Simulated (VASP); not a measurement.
Write the native input for VASP 6.6.1 that does the following.

```
Task                   : electric field gradients
Functional             : PBE
Potentials or basis    : VASP PAW PBE potentials, release 64 (Cs_sv, Th, Si, O)
Cutoff                 : 520 eV
k mesh                 : 3 × 3 × 2
Occupations            : fermi-dirac, width 0.02 eV
Spin                   : no spin polarisation
Dipole correction      : no
Further INCAR settings : LREAL = Auto; ALGO = Fast; EDIFF = 1e-08; NBANDS = 117
```

The structure of Cs2ThSi3O9 lies in POSCAR:

```
Cs2ThSi3O9
1.0
    7.4738000000      0.0000000000      0.0000000000
   -3.7369000000      6.4725006628      0.0000000000
    0.0000000000      0.0000000000     10.6740000000
Cs Th Si O
4 2 6 18
Direct
    0.6666666667      0.3333333333      0.0649200000
    0.3333333333      0.6666666667      0.5649200000
    0.3333333333      0.6666666667      0.9350800000
    0.6666666667      0.3333333333      0.4350800000
    0.0000000000      0.0000000000      0.0000000000
    0.0000000000      0.0000000000      0.5000000000
    0.5983000000      0.8514000000      0.2500000000
    0.7469000000      0.5983000000      0.7500000000
    0.1486000000      0.7469000000      0.2500000000
    0.4017000000      0.1486000000      0.7500000000
    0.2531000000      0.4017000000      0.2500000000
    0.8514000000      0.2531000000      0.7500000000
    0.1043000000      0.5066000000      0.2500000000
    0.5977000000      0.1043000000      0.7500000000
    0.4934000000      0.5977000000      0.2500000000
    0.8957000000      0.4934000000      0.7500000000
    0.4023000000      0.8957000000      0.2500000000
    0.5066000000      0.4023000000      0.7500000000
    0.0551000000      0.7795000000      0.1235000000
    0.2756000000      0.0551000000      0.6235000000
    0.2205000000      0.2756000000      0.1235000000
    0.9449000000      0.2205000000      0.6235000000
    0.7244000000      0.9449000000      0.1235000000
    0.7795000000      0.7244000000      0.6235000000
    0.9449000000      0.2205000000      0.8765000000
    0.7244000000      0.9449000000      0.3765000000
    0.7795000000      0.7244000000      0.8765000000
    0.0551000000      0.7795000000      0.3765000000
    0.2756000000      0.0551000000      0.8765000000
    0.2205000000      0.2756000000      0.3765000000
```

These files were run (other wordings do the same):

INCAR

```
ALGO     = Fast           # electronic algorithm
EDIFF    = 1E-8           # SCF threshold, eV
ENCUT    = 520            # plane-wave cutoff, eV
GGA      = PE             # functional
ISIF     = 2              # what is computed and relaxed
ISMEAR   = -1             # smearing method
LASPH    = T              # aspherical terms in the spheres
LCHARG   = F              # write CHGCAR
LEFG     = T            
LREAL    = Auto         
LWAVE    = F              # write WAVECAR
NBANDS   = 117            # bands
NELM     = 100            # most SCF steps
PREC     = Accurate       # precision mode
SIGMA    = 0.02           # smearing width, eV
```

KPOINTS

```
k-points
0
Gamma
  3 3 2
```

Potentials or basis: VASP PAW PBE potentials, release 64 (Cs_sv, Th, Si, O).

The run is started by

```bash
$ cat potpaw_PBE.64/Cs_sv/POTCAR potpaw_PBE.64/Th/POTCAR potpaw_PBE.64/Si/POTCAR potpaw_PBE.64/O/POTCAR > POTCAR
$ mpirun -np 1 vasp_std > vasp.out
```

It gave:

The pressure is 4.6 GPa. The largest force is 0.881 eV/Å, the band gap on the k mesh is 4.89 eV (least direct gap 4.91 eV) and the largest electric field gradient by atom is Cs +80.7; Th -42.2; Si +35.8; O +74.0, +40.1 (each value once) V/Å².

Caveat: the cell stands under pressure; without QUAD_EFG the Cq values of the log hold for a quadrupole moment of 1 mb, not for the nuclei; spin-orbit coupling is left out, which moves the levels of the heavy elements.

It took 25 min on 1 thread of Intel(R) Xeon(R) Platinum 8488C (Sapphire Rapids) (shared host), peak memory 0.71 GiB.
